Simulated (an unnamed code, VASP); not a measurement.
Cu2O in VASP and in the unnamed code

```
Cu O
1.0
     4.28821    0.00000    0.00000
     0.00000    4.28821    0.00000
     0.00000    0.00000    4.28821
Cu O
4 2
Direct
  0.75000 0.25000 0.75000
  0.75000 0.75000 0.25000
  0.25000 0.75000 0.75000
  0.25000 0.25000 0.25000
  0.50000 0.50000 0.50000
  0.00000 0.00000 0.00000
```

Alike in both runs: task single point; functional r2SCAN; dispersion D4; k mesh 6 × 6 × 6; occupations fermi-dirac, width 0.05 eV; no spin polarisation.

```csv
,VASP,unnamed code
version,VASP 6.6.1,unnamed code
potentials or method,"VASP PAW PBE potentials, release 64 (Cu, O)",unnamed-code PAW
plane-wave cutoff (eV),660,500
valence electrons in the cell,56,88
```

```csv
,VASP,unnamed code,unnamed code less VASP
gap on the k mesh at the Fermi level (eV),0.72,0.73,+0.005
least direct gap on the mesh (eV),0.72,0.73,+0.005
pressure (GPa),-4.2,-4.8,-0.64
```

VASP's potentials were made for PBE, not for r2SCAN. VASP's potentials hold 56 valence electrons a cell and the unnamed code's 88, so a difference there can come from the potentials and not from the codes.

Cost of the runs:

- unnamed code: 6 s of wall time on 2 threads of an Arm Neoverse V1, started by `dft run input.yaml --threads 2 --pin off --max-ram 5120MiB --backend cpu --events-out ev --progress --plain --runs-dir out`.

Each run was timed once on a host shared with other jobs, which can slow it. A time includes anything else that the run computed. The unnamed code was a development build. These times show the scale of the cost.
